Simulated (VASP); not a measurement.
# Si4IrPt2 (P4/mmm) in VASP: a series of runs

The runs below take Si4IrPt2 through single point, with PBE.

Program: VASP 6.6.1. These are calculated values, not measurements. Logs are shortened: lines on timing, memory, paths and dates and some standing lists are left out, and cuts for length are marked.

## (1) The cell of the first run

Symmetry: P4/mmm, No. 123, tetragonal system. Conventional cell: a = 5.777 Å, b = 5.777 Å, c = 3.315 Å, α = 90.00°, β = 90.00°, γ = 90.00°. Within 3.1 Å of Si (site symmetry m2m) lie 1 Ir at 2.36 Å and 2 Si at 2.44 Å and 4 Pt at 2.65 Å. Within 3.1 Å of Ir (site symmetry 4/mmm) lie 4 Si at 2.36 Å. Within 3.5 Å of Pt (site symmetry mmm) lie 8 Si at 2.65 Å and 2 Pt at 3.32 Å and 4 Ir at 3.33 Å.

The cell was generated, and may not be a known phase.

## (2) Single point, PBE

File INCAR:

```
PREC     = Accurate       # precision mode
ENCUT    = 500            # plane-wave cutoff, eV
EDIFF    = 1E-6           # SCF threshold, eV
ISMEAR   = 0              # smearing method
SIGMA    = 0.2            # smearing width, eV
LREAL    = F              # projectors in reciprocal space
LASPH    = T              # aspherical terms in the spheres
NELM     = 120            # most SCF steps
ALGO     = Normal         # electronic algorithm
ISIF     = 2              # what is computed and relaxed
LWAVE    = F              # write WAVECAR
LCHARG   = T              # write CHGCAR
GGA      = PE             # functional
LELF     = T              # ELF
LVHAR    = T            
NBANDS   = 32             # bands
GGA_COMPAT= F
```

File KPOINTS:

```
Automatic mesh
0
Gamma
  3 3 5
```

File POSCAR:

```
Si4IrPt2
1.0
    5.7771445153      0.0000000000      0.0000000000
    0.0000000000      5.7771445153      0.0000000000
    0.0000000000      0.0000000000      3.3152606895
Si Ir Pt
4 1 2
Direct
    0.2887838733      0.7112161267      0.0000000000
    0.2887838733      0.2887838733      0.0000000000
    0.7112161267      0.7112161267      0.0000000000
    0.7112161267      0.2887838733      0.0000000000
    0.0000000000      0.0000000000      0.0000000000
    0.0000000000      0.5000000000      0.5000000000
    0.5000000000      0.0000000000      0.5000000000
```

Potentials or basis: VASP PAW PBE potentials, release 64 (Si, Ir, Pt).

Launch:

```
cat potpaw_PBE.64/Si/POTCAR potpaw_PBE.64/Ir/POTCAR potpaw_PBE.64/Pt/POTCAR > POTCAR
mpirun -np 1 vasp_std > vasp.out
```

OUTCAR:

```text
PREC = Accurate
   ENCUT = 500
   EDIFF = 1E-6
   ISMEAR = 0
   LREAL = F
   LASPH = T
   NELM = 120
   ISIF = 2
   GGA = PE

 ion  position               nearest neighbor table
   1  0.289  0.711  0.000-   5 2.36   3 2.44   2 2.44   6 2.65   7 2.65   6 2.65   7 2.65
   2  0.289  0.289  0.000-   5 2.36   4 2.44   1 2.44   6 2.65   7 2.65   6 2.65   7 2.65
   3  0.711  0.711  0.000-   5 2.36   4 2.44   1 2.44   6 2.65   7 2.65   6 2.65   7 2.65
   4  0.711  0.289  0.000-   5 2.36   3 2.44   2 2.44   6 2.65   7 2.65   6 2.65   7 2.65
   5  0.000  0.000  0.000-   1 2.36   2 2.36   3 2.36   4 2.36   6 3.33   7 3.33   6 3.33   7 3.33
                             6 3.33   6 3.33   7 3.33   7 3.33
   6  0.000  0.500  0.500-   1 2.65   2 2.65   3 2.65   4 2.65   1 2.65   2 2.65   3 2.65   4 2.65
                             5 3.33   5 3.33   5 3.33   5 3.33
   7  0.500  0.000  0.500-   1 2.65   2 2.65   3 2.65   4 2.65   1 2.65   2 2.65   3 2.65   4 2.65
                             5 3.33   5 3.33   5 3.33   5 3.33

  LATTYP: Found a simple tetragonal cell.
 ALAT       =     5.7771445153
 C/A-ratio  =     0.5738580160

  Lattice vectors:

 A1 = (   5.7771445153,   0.0000000000,   0.0000000000)
 A2 = (   0.0000000000,   5.7771445153,   0.0000000000)
 A3 = (   0.0000000000,   0.0000000000,   3.3152606895)

Analysis of symmetry for initial positions (statically):
=====================================================================
 Subroutine PRICEL returns:
 Original cell was already a primitive cell.

 Routine SETGRP: Setting up the symmetry group for a
 simple tetragonal supercell.

 Subroutine GETGRP returns: Found 16 space group operations
 (whereof 16 operations were pure point group operations)
 out of a pool of 16 trial point group operations.

The static configuration has the point symmetry D_4h.

Analysis of symmetry for dynamics (positions and initial velocities):
=====================================================================
 Subroutine PRICEL returns:
 Original cell was already a primitive cell.

 Routine SETGRP: Setting up the symmetry group for a
 simple tetragonal supercell.

 Subroutine GETGRP returns: Found 16 space group operations
 (whereof 16 operations were pure point group operations)
 out of a pool of 16 trial point group operations.

The dynamic configuration has the point symmetry D_4h.

 Subroutine INISYM returns: Found 16 space group operations
 (whereof 16 operations are pure point group operations),
 and found     1 'primitive' translations

----------------------------------------------------------------------------------------

                                     Primitive cell

  volume of cell :     110.6481

  direct lattice vectors                    reciprocal lattice vectors
     5.777144515  0.000000000  0.000000000     0.173095895  0.000000000  0.000000000
     0.000000000  5.777144515  0.000000000     0.000000000  0.173095895  0.000000000
     0.000000000  0.000000000  3.315260690     0.000000000  0.000000000  0.301635405

  length of vectors
     5.777144515  5.777144515  3.315260690     0.173095895  0.173095895  0.301635405

  position of ions in fractional coordinates (direct lattice)
     0.288783873  0.711216127  0.000000000
     0.288783873  0.288783873  0.000000000
     0.711216127  0.711216127  0.000000000
     0.711216127  0.288783873  0.000000000
     0.000000000  0.000000000  0.000000000
     0.000000000  0.500000000  0.500000000
     0.500000000  0.000000000  0.500000000

  ion indices of the primitive-cell ions
   primitive index   ion index
                 1           1
                 2           2
                 3           3
                 4           4
                 5           5
                 6           6
                 7           7

----------------------------------------------------------------------------------------

 KPOINTS: Automatic mesh

Automatic generation of k-mesh.
 Grid dimensions read from file:
 generate k-points for:    3    3    5

 Generating k-lattice:

  Cartesian coordinates                     Fractional coordinates (reciprocal lattice)
     0.057698632  0.000000000  0.000000000     0.333333333  0.000000000  0.000000000
     0.000000000  0.057698632  0.000000000     0.000000000  0.333333333  0.000000000
     0.000000000  0.000000000  0.060327081     0.000000000  0.000000000  0.200000000

  Length of vectors
     0.057698632  0.057698632  0.060327081

  Shift w.r.t. Gamma in fractional coordinates (k-lattice)
     0.000000000  0.000000000  0.000000000

 Subroutine IBZKPT returns following result:
 ===========================================

 Found      9 irreducible k-points:

 Following reciprocal coordinates:
            Coordinates               Weight
  0.000000  0.000000  0.000000      1.000000
  0.333333  0.000000  0.000000      4.000000
  0.333333  0.333333  0.000000      4.000000
  0.000000  0.000000  0.200000      2.000000
  0.333333  0.000000  0.200000      8.000000
  0.333333  0.333333  0.200000      8.000000
  0.000000  0.000000  0.400000      2.000000
  0.333333  0.000000  0.400000      8.000000
  0.333333  0.333333  0.400000      8.000000
   k-points           NKPTS =      9   k-points in BZ     NKDIM =      9   number of bands    NBANDS=     32
   number of dos      NEDOS =    301   number of ions     NIONS =      7
   total plane-waves  NPLWV =  42336
   dimension x,y,z NGX =    42 NGY =   42 NGZ =   24
   dimension x,y,z NGXF=    84 NGYF=   84 NGZF=   48
   ions per type =               4   1   2
   NGX,Y,Z   is equivalent  to a cutoff of  12.09, 12.09, 12.03 a.u.
   NGXF,Y,Z  is equivalent  to a cutoff of  24.17, 24.17, 24.07 a.u.
 SYSTEM =  unknown system
   PREC   = accura    normal or accurate (medium, high low for compatibility)
   ISTART =      0    job   : 0-new  1-cont  2-samecut
   ICHARG =      2    charge: 1-file 2-atom 10-const
   ISPIN  =      1    spin polarized calculation?
   LNONCOLLINEAR =      F non collinear calculations
   LSORBIT =      F    spin-orbit coupling
   LASPH  =      T    aspherical Exc in radial PAW
   ENCUT  =  500.0 eV  36.75 Ry    6.06 a.u.  10.53 10.53  6.04*2*pi/ulx,y,z
   NELM   =    120;   NELMIN=  2; NELMDL= -5     # of ELM steps
   EDIFF  = 0.1E-05   stopping-criterion for ELM
   LREAL  =      F    real-space projection
   EDIFFG = 0.1E-04   stopping-criterion for IOM
   NSW    =      0    number of steps for IOM
   IBRION =     -1    ionic relax: 0-MD 1-quasi-New 2-CG
   NFREE  =      0    steps in history (QN), initial steepest desc. (CG)
   ISIF   =      2    stress and relaxation
   ISYM   =      2    0-nonsym 1-usesym 2-fastsym
   POTIM  = 0.5000    time-step for ionic-motion
   TEBEG  =    0.0;   TEEND  =   0.0 temperature during run
   PSTRESS=    0.0 pullay stress
   NELECT =      45.0000    total number of electrons
   NUPDOWN=      -1.0000    fix difference up-down
   EMIN   =  10.00;   EMAX   =-10.00  energy-range for DOS
   EFERMI =   0.00;   METHOD = LEGACY
   ISMEAR =     0;   SIGMA  =   0.20  broadening in eV -4-tet -1-fermi 0-gaus
   EFERMI_NEDOS =   21; number of points for ismear=-14 and -15
   IALGO  =     38    algorithm
   IMIX   =      4    mixing-type and parameters
     AMIX     =   0.40;   BMIX     =  1.00
     AMIX_MAG =   1.60;   BMIX_MAG =  1.00
  volume/ion in A,a.u.               =      15.81       106.67
  Fermi-wavevector in a.u.,A,eV,Ry     =   1.212917  2.292080 20.016439  1.471167
  Thomas-Fermi vector in A             =   2.348385
   LORBIT       =      0    0 simple, 1 ext, 2 COOP (PROOUT), +10 PAW based schemes
   GGA     = PE    functional components
   LHFCALC =     F    Hartree Fock is set to
   AEXX    =    0.0000 exact exchange contribution
   IVDW    =     0    specifies the selected vdW correction
   LEPSILON=     F    determine dielectric tensor
   LRPA    =     F    only Hartree local field effects (RPA)
 non-spin polarized calculation
 Gauss-broadening in eV      SIGMA  =   0.20
  energy-cutoff  :      500.00
  volume of cell :      110.65
 maximum number of plane-waves:      2832
 NGX is ok and might be reduce to    42

 number of electron      44.9999997 magnetization

 Free energy of the ion-electron system (eV)
  ---------------------------------------------------
  ext. energy  EPLUGINS =         0.00000000
  ---------------------------------------------------
  free energy    TOTEN  =       -42.71108891 eV

  energy without entropy =      -42.62020982  energy(sigma->0) =      -42.66564937

 E-fermi :   9.3890     XC(G=0): -11.7165

 val. band max:        9.3672588826   @ k =   0.0000   0.0000   0.4000
 cond. band min:       9.3912717772   @ k =   0.3333   0.0000   0.4000
 fundamental gap:      0.0240128947
 Fermi energy:         9.3890164787

 k-point     1 :       0.0000    0.0000    0.0000
  band No.  band energies     occupation
      1      -3.5261      2.00000
      2       0.6450      2.00000
      3       0.6450      2.00000
      4       0.8379      2.00000
      5       1.4112      2.00000
      6       1.8632      2.00000
[... 24 lines left out ...]
     31      15.4379      0.00000
     32      15.4379      0.00000

 k-point     2 :       0.3333    0.0000    0.0000
  band No.  band energies     occupation
      1      -3.0289      2.00000
      2      -1.3739      2.00000
      3       0.3744      2.00000
      4       1.8790      2.00000
      5       1.9256      2.00000
      6       3.3889      2.00000
[... 24 lines left out ...]
     31      14.7029      0.00000
     32      15.4938      0.00000
[... 208 lines left out ...]
     31      13.7635      0.00000
     32      14.7393      0.00000

 k-point     9 :       0.3333    0.3333    0.4000
  band No.  band energies     occupation
      1      -1.3492      2.00000
      2      -0.0204      2.00000
      3       0.6542      2.00000
      4       1.4998      2.00000
      5       3.0410      2.00000
      6       3.1339      2.00000
[... 24 lines left out ...]
     31      13.8705      0.00000
     32      14.7171      0.00000

------------------------ aborting loop because EDIFF is reached ----------------------------------------

  FORCE on cell =-STRESS in cart. coord.  units (eV):
  Direction    XX          YY          ZZ          XY          YZ          ZX
  --------------------------------------------------------------------------------------
  -------------------------------------------------------------------------------------
  Total        0.2007786      0.2007786     -0.1265396      0.0000000      0.0000000      0.0000000
  in kB        2.9072601      2.9072601     -1.8322842      0.0000000      0.0000000      0.0000000
  external PRESSURE =       1.3274120 kB  Pullay stress =       0.0000000 kB

 VOLUME and BASIS-vectors are now :
 -----------------------------------------------------------------------------
  energy-cutoff  :      500.00
  volume of cell :      110.65
      direct lattice vectors                 reciprocal lattice vectors
     5.777144515  0.000000000  0.000000000     0.173095895  0.000000000  0.000000000
     0.000000000  5.777144515  0.000000000     0.000000000  0.173095895  0.000000000
     0.000000000  0.000000000  3.315260690     0.000000000  0.000000000  0.301635405

 POSITION                                       TOTAL-FORCE (eV/Angst)
 -----------------------------------------------------------------------------------
      1.66835      4.10880      0.00000        -0.005531      0.005531      0.000000
      1.66835      1.66835      0.00000        -0.005531     -0.005531      0.000000
      4.10880      4.10880      0.00000         0.005531      0.005531      0.000000
      4.10880      1.66835      0.00000         0.005531     -0.005531     -0.000000
      0.00000      0.00000      0.00000         0.000000      0.000000      0.000000
      0.00000      2.88857      1.65763         0.000000      0.000000      0.000000
      2.88857      0.00000      1.65763         0.000000      0.000000      0.000000
 -----------------------------------------------------------------------------------
    total drift:                                0.000000     -0.000000      0.000000

  FREE ENERGIE OF THE ION-ELECTRON SYSTEM (eV)
  ---------------------------------------------------
  free  energy   TOTEN  =       -42.7110889145 eV

  energy  without entropy=      -42.6202098183  energy(sigma->0) =      -42.66564937
```

It took 54 s on 1 thread of Intel Xeon 8481C, shared host; peak memory 0.21 GiB.

Results:

```
Free energy            : -42.7111 eV
Pressure               : 0.1 GPa
Largest force          : 0.008 eV/Å
Band gap on the k mesh : zero (an odd number of electrons rules out a gap without spin polarisation)
```

Forces on the atoms (eV/Å):
```
Si  -0.006  0.006  0.000
Si  -0.006 -0.006  0.000
Si   0.006  0.006  0.000
Si   0.006 -0.006  0.000
Ir   0.000  0.000  0.000
Pt   0.000  0.000  0.000
Pt   0.000  0.000  0.000
```

Levels at points of the mesh, in eV from the Fermi level:
| k point | band 19 | band 20 | band 21 | band 22 | band 23 | band 24 | band 25 | band 26 |
| --- | --- | --- | --- | --- | --- | --- | --- | --- |
| (0.00, 0.00, 0.00) | -2.18 | -1.16 | -1.16 | -0.80 | 0.06 | 0.72 | 1.97 | 3.88 |

Caveat: the k points lie up to 0.38 Å⁻¹ apart, too coarse for converged energies and pressures of a metal; spin-orbit coupling is left out, which moves the levels of the heavy elements; an odd number of electrons without spin polarisation forces a metal; a magnetic or distorted state may lie lower.

[end of part 1 of 2]

The gap in the log of VASP goes by the Fermi energy; the results here count the filled bands.